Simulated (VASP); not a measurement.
Wanted: the native input for a VASP 6.6.1 run.

```
Task                   : single point
Functional             : LDA
Potentials or basis    : VASP PAW LDA potentials, release 64 (Hf_pv, N)
Cutoff                 : 520 eV
k mesh                 : 12 × 12 × 12
Occupations            : fermi-dirac, width 0.15 eV
Spin                   : no spin polarisation
Dipole correction      : no
Further INCAR settings : ALGO = Normal; EDIFF = 1e-06; NBANDS = 28
```

The structure of Hf3N2 lies in POSCAR:

```
Hf3N2
1.0
    1.5842071534      0.9146424265      7.6448489987
   -1.5842071534      0.9146424265      7.6448489987
    0.0000000000     -1.8292848530      7.6448489987
Hf N
3 2
Direct
    0.7786769770      0.7786769770      0.7786769770
    0.2213230230      0.2213230230      0.2213230230
    0.0000000000      0.0000000000      0.0000000000
    0.6108632738      0.6108632738      0.6108632738
    0.3891367262      0.3891367262      0.3891367262
```

The input as run:

INCAR

```
SYSTEM = Hf3N2
PREC = Accurate ; ENCUT = 520
EDIFF = 1E-6 ; ISMEAR = -1
SIGMA = 0.15 ; LREAL = .False.
LASPH = .True. ; NELM = 80
ALGO = Normal ; ISIF = 2
LWAVE = .False. ; LCHARG = .False.
NBANDS = 28
```

KPOINTS

```
regular mesh
0
Gamma
  12 12 12
  0 0 0
```

Potentials or basis: VASP PAW LDA potentials, release 64 (Hf_pv, N).

Launch:

```console
$ cat potpaw_LDA.64/Hf_pv/POTCAR potpaw_LDA.64/N/POTCAR > POTCAR
$ mpirun -np 1 vasp_std > vasp.out
```

Results of the run:

```
Pressure               : -0.5 GPa
Largest force          : 0.084 eV/Å
Band gap on the k mesh : zero (bands 20 and 21 overlap by 0.98 eV)
```

Caveat: spin-orbit coupling is left out, which moves the levels of the heavy elements.

Wall time 22 min on 1 thread of AMD EPYC 9R45 96-Core Processor (Zen 5), with other jobs on the host, peak memory 0.51 GiB.
